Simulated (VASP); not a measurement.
Write the native input for VASP 6.6.1 that does the following.

```
Task                   : single point
Functional             : PBE
Potentials or basis    : VASP PAW PBE potentials, release 64 (Si, S)
Cutoff                 : 520 eV
k mesh                 : 8 × 8 × 8
Occupations            : gaussian, width 0.1 eV
Spin                   : no spin polarisation
Dipole correction      : no
Further INCAR settings : ALGO = Normal; EDIFF = 1e-06; NBANDS = 26
```

The structure of SiS5 lies in POSCAR:

```
SiS5
1.0
    0.0000000000      4.3907132206      4.3907132206
    4.3907132206      0.0000000000      4.3907132206
    4.3907132206      4.3907132206      0.0000000000
Si S
1 5
Direct
    0.7500000000      0.7500000000      0.7500000000
    0.6112077322      0.1663768033      0.6112077322
    0.6112077322      0.6112077322      0.6112077322
    0.1663768033      0.6112077322      0.6112077322
    0.6112077322      0.6112077322      0.1663768033
    0.2500000000      0.2500000000      0.2500000000
```

The cell was generated, and may not be a known phase.

The input as run:

INCAR

```
PREC = Accurate
ENCUT = 520
EDIFF = 1E-6
ISMEAR = 0
SIGMA = 0.1
LREAL = F
LASPH = T
NELM = 100
ALGO = Normal
ISIF = 2
LWAVE = F
LCHARG = T
GGA = PE
LELF = T
LVHAR = T
NBANDS = 26
```

KPOINTS

```
regular mesh
0
Gamma
  8 8 8
```

Potentials or basis: VASP PAW PBE potentials, release 64 (Si, S).

The run is started by

```console
$ cat potpaw_PBE.64/Si/POTCAR potpaw_PBE.64/S/POTCAR > POTCAR
$ mpirun -np 1 vasp_std > vasp.out
```

Results of the run:

```yaml
Pressure: -0.1 GPa
Largest_force: 0.042 eV/Å
Band_gap_on_the_k_mesh: zero (bands 17 and 18 overlap by 0.52 eV)
```

Wall time 2.2 min on 1 thread of Intel Xeon 8481C (shared host), peak memory 0.36 GiB.
